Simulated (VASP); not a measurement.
Write the native input for VASP 6.6.1 that does the following.

| Quantity | Value |
| --- | --- |
| Task | single point |
| Functional | PBE |
| Potentials or basis | VASP PAW PBE potentials, release 64 (Ge_d, Zn) |
| Cutoff | 520 eV |
| k mesh | 6 × 6 × 6 |
| Occupations | fermi-dirac, width 0.05 eV |
| Spin | no spin polarisation |
| Dipole correction | no |
| Further INCAR settings | ALGO = Normal; EDIFF = 1e-06; NBANDS = 35 |

The structure of ZnGe3 lies in POSCAR:

```
ZnGe3
1.0
    4.1361681408      0.0000000000      0.0000000000
    0.0000000000      4.1361681408      0.0000000000
    0.0000000000      0.0000000000      4.1361681408
Ge Zn
3 1
Direct
    0.5000000000      0.5000000000      0.0000000000
    0.5000000000      0.0000000000      0.5000000000
    0.0000000000      0.5000000000      0.5000000000
    0.0000000000      0.0000000000      0.0000000000
```

The input as run:

INCAR

```
  PREC = Accurate
  ENCUT = 520
  EDIFF = 1E-6
  ISMEAR = -1
  SIGMA = 0.05
  LREAL = F
  LASPH = T
  NELM = 80
  ALGO = Normal
  ISIF = 2
  LWAVE = F
  LCHARG = T
  GGA = PE
  LELF = T
  LVHAR = T
  NBANDS = 35
```

KPOINTS

```
regular mesh
0
Gamma
  6 6 6
```

Potentials or basis: VASP PAW PBE potentials, release 64 (Ge_d, Zn).

Command:

```bash
$ cat potpaw_PBE.64/Ge_d/POTCAR potpaw_PBE.64/Zn/POTCAR > POTCAR
$ mpirun -np 1 vasp_std > vasp.out
```

It gave:

```yaml
Pressure: 4.5 GPa
Band_gap_on_the_k_mesh: zero (bands 27 and 28 overlap by 3.81 eV)
```

Caveat: the cell stands under pressure.

Run time: 38 s on 1 thread of Intel(R) Xeon(R) 6975P-C (Granite Rapids), on a shared host, peak memory 0.19 GiB.
